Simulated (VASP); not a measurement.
Input of a VASP 6.6.1 run:

File POSCAR:

```
ZnTeAs2
1.0
    0.0000000000      6.1139490000      0.0000000000
    6.1139490000      0.0000000000      0.0000000000
    3.0569740000      3.0569740000     -6.0115100000
As Te Zn
4 2 2
Direct
    0.3750000000      0.3890000000      0.7500000000
    0.6110000000      0.1250000000      0.2500000000
    0.8750000000      0.8610000000      0.7500000000
    0.1390000000      0.6250000000      0.2500000000
    0.5000000000      0.5000000000      0.0000000000
    0.2500000000      0.7500000000      0.5000000000
    0.0000000000      0.0000000000      0.0000000000
    0.7500000000      0.2500000000      0.5000000000
```

INCAR.step1

```
ALGO = Normal
EDIFF = 1E-4
ENCUT = 520
GGA = PE
ISMEAR = -1
LASPH = True
LCHARG = False
LREAL = False
LWAVE = True
NBANDS = 38
NELM = 80
PREC = Accurate
SIGMA = 0.1
```

Contents of INCAR.step2:

```
ALGO = Normal
EDIFF = 1E-6
ENCUT = 520
ISIF = 2
ISMEAR = -1
ISTART = 1
LASPH = True
LCHARG = False
LMIXTAU = True
LREAL = False
LWAVE = False
METAGGA = R2SCAN
NBANDS = 38
NELM = 80
PREC = Accurate
SIGMA = 0.1
```

Contents of KPOINTS:

```
k-points
0
Gamma
  6 6 6
```

Potentials or basis: VASP PAW PBE potentials, release 64 (As, Te, Zn).

The run is started by

```sh
$ cat potpaw_PBE.64/As/POTCAR potpaw_PBE.64/Te/POTCAR potpaw_PBE.64/Zn/POTCAR > POTCAR
$ cp INCAR.step1 INCAR
$ mpirun -np 1 vasp_std > vasp.out
$ cp INCAR.step2 INCAR
$ mpirun -np 1 vasp_std > vasp.out
```

Q: What does it give for the largest force?

A: 2.223 eV/Å.

Q: What does it give for the pressure?

A: 3.6 GPa.

Q: What does it give for the band gap on the k mesh?

A: Zero (bands 28 and 29 overlap by 0.19 eV).

Stress tensor (GPa, compression positive):
```
2.18 0.00 0.00
0.00 2.18 0.00
0.00 0.00 6.35
```

Caveat: the cell stands under pressure; the PAW data sets were made with another functional, which shifts forces and pressure a little; spin-orbit coupling is left out, which moves the levels of the heavy elements.

The r2SCAN single point behind this (8 atoms in its input) needed 12 min of wall time on one MPI rank of AMD EPYC 9R45 (Zen 5). The host was shared with other jobs.
